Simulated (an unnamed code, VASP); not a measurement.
## Al4NiPd3: VASP beside the unnamed code

```
CELL_PARAMETERS angstrom
-3.03823 3.03823 3.03823
3.03823 -3.03823 3.03823
3.03823 3.03823 -3.03823
ATOMIC_POSITIONS crystal
Al 0.50000 0.50000 0.50000
Al 0.00000 0.50000 0.00000
Al 0.50000 0.00000 0.00000
Al 0.00000 0.00000 0.50000
Ni 0.00000 0.00000 0.00000
Pd 0.50000 0.00000 0.50000
Pd 0.00000 0.50000 0.50000
Pd 0.50000 0.50000 0.00000
```

Alike in both runs: functional PBE; k mesh 10 × 10 × 10; occupations fermi-dirac, width 0.15 eV; no spin polarisation.

The unnamed code relaxed the structure, and its values are those at the end. VASP's run is a single point on that final structure, the one shown.

|  | VASP | unnamed code |
| --- | --- | --- |
| version | VASP 6.6.1 | unnamed code |
| potentials or method | VASP PAW PBE potentials, release 64 (Al, Ni, Pd) | scalar-relativistic, plane waves, PAW |
| plane-wave cutoff (eV) | 600 | 420 |
| valence electrons in the cell | 52 | 84 |

|  | VASP | unnamed code | unnamed code less VASP |
| --- | --- | --- | --- |
| gap on the k mesh at the Fermi level (eV) | none | none | - |
| pressure (GPa) | 0.0 | 0.0 | +0.03 |

A gap of «none» marks a metal or a gap that the smearing closes. The functional is the same, so the differences come from potentials, cutoffs and numerics. VASP's potentials hold 52 valence electrons a cell and the unnamed code's 84, so a difference there can come from the potentials and not from the codes.

Cost of the runs:

|  | VASP | unnamed code |
| --- | --- | --- |
| wall time | not given | 13 s |
| run on | 1 core | 4 threads |
| processor | virtual AMD Turin | Arm Neoverse V2 |
| launch command | `mpirun -np 1 vasp_std > vasp.out` | `dft run input.yaml --threads 4 --pin off --max-ram 8192MiB --backend cpu --events-out ev --progress --plain --runs-dir out` |

Each time is that of a single run on a host shared with other jobs, which can slow it. The unnamed code's time covers its whole relaxation, of 4 steps. The unnamed code was a development build.
